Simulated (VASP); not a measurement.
A run of VASP 6.6.1 is set up as follows.

Contents of INCAR:

```
SYSTEM = AlC
  PREC = Accurate
  ENCUT = 600
  EDIFF = 1E-6
  ISMEAR = 0
  SIGMA = 0.1
  LREAL = .FALSE.
  LASPH = .TRUE.
  NELM = 120
  ALGO = Normal
  ISIF = 2
  LWAVE = .FALSE.
  LCHARG = .FALSE.
  GGA = PE
  NBANDS = 10
  GGA_COMPAT = .FALSE.
```

File KPOINTS:

```
regular mesh
0
G
  20 20 20
  0 0 0
```

File POSCAR:

```
AlC
1.0
    2.6961898160      0.0000000000      0.0000000000
    0.0000000000      2.6961898160      0.0000000000
    0.0000000000      0.0000000000      2.6961898160
Al C
1 1
Direct
    0.0000000000      0.0000000000      0.0000000000
    0.5000000000      0.5000000000      0.5000000000
```

Potentials or basis: VASP PAW PBE potentials, release 64 (Al, C).

Run with:

```bash
$ cat potpaw_PBE.64/Al/POTCAR potpaw_PBE.64/C/POTCAR > POTCAR
$ mpirun -np 1 vasp_std > vasp.out
```

Question: Predict the band gap on the k mesh.

Answer: Zero (an odd number of electrons rules out a gap without spin polarisation).

Question: Predict the pressure.

Answer: -0.1 GPa.

Caveat: an odd number of electrons without spin polarisation forces a metal; a magnetic or distorted state may lie lower.

Time and hardware: the PBE single point behind this (2 atoms in its input) took 24 s of wall time on one MPI rank of Intel Xeon (Emerald Rapids). The host was shared with other jobs.
